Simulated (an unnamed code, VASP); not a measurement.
**Two plane-wave programs on Tl**

Contents of INCAR:

```
ALGO = Fast
EDIFF = 1E-6
ENCUT = 520
GGA = PE
ISIF = 2
ISMEAR = 0
LASPH = T
LCHARG = F
LREAL = F
LWAVE = F
NBANDS = 20
NELM = 60
PREC = Accurate
SIGMA = 0.15
```

Contents of KPOINTS:

```
k-points
0
Gamma
  18 18 10
```

POSCAR

```
Tl
1.0
    3.4559983565      0.0000000000      0.0000000000
   -1.7279991783      2.9929823722      0.0000000000
    0.0000000000      0.0000000000      5.5250000000
Tl
2
Direct
    0.3333333333      0.6666666667      0.2228506787
    0.6666666667      0.3333333333      0.7500000000
```

Input for the unnamed code:

```yaml
crystal:
  lattice:
    - [3.4559983565, 0.0, 0.0]
    - [-1.7279991783, 2.9929823722, 0.0]
    - [0.0, 0.0, 5.525]
  atoms:
    - { symbol: Tl, position: [0.3333333333, 0.6666666667, 0.2228506787] }
    - { symbol: Tl, position: [0.6666666667, 0.3333333333, 0.75] }
basis:
  ecutwfc: 420
kpoints:
  mp_grid: { grid: [18, 18, 10] }
hamiltonian:
  xc: pbe
scf:
  occupations: { method: gaussian, width: 0.15 }
output:
  forces: true
  stress: true
  eigenvalues: true
```

Alike in both runs: task single point; functional PBE; k mesh 18 × 18 × 10; occupations gaussian, width 0.15 eV; no spin polarisation.

```csv
,VASP,unnamed code
version,VASP 6.6.1,unnamed code
potentials or method,"VASP PAW PBE potentials, release 64 (Tl_d)","scalar-relativistic, plane waves, PAW"
plane-wave cutoff (eV),520,420
valence electrons in the cell,26,26
```

|  | VASP | unnamed code | unnamed code less VASP |
| --- | --- | --- | --- |
| gap on the k mesh at the Fermi level (eV) | none | none | - |
| pressure (GPa) | 3.5 | 3.6 | +0.06 |
| traceless stress, the component that is largest in VASP (GPa) | 0.09 | 0.09 | +0.003 |
| rms of the force components (eV/Å) | 0.283 | 0.282 | -0.0006 |

Atom by atom the forces differ by 0.001 eV/Å (rms over components). A gap of «none» marks a metal or a gap that the smearing closes.

Spin-orbit coupling is off throughout.

Cost of the runs:

|  | unnamed code | VASP |
| --- | --- | --- |
| wall time | 15 s | not given |
| run on | 1 thread | 1 core |
| processor | Arm Neoverse V1 | Intel Xeon 8259CL |
| launch command | `dft run input.yaml --threads 1 --pin off --max-ram 2560MiB --backend cpu --events-out ev --progress --plain --runs-dir out` | `mpirun -np 1 vasp_std > vasp.out` |

Each time is that of a single run on a shared host, so it is rough. A time includes anything else that the run computed. The unnamed code was a development build. These times show the scale of the cost.
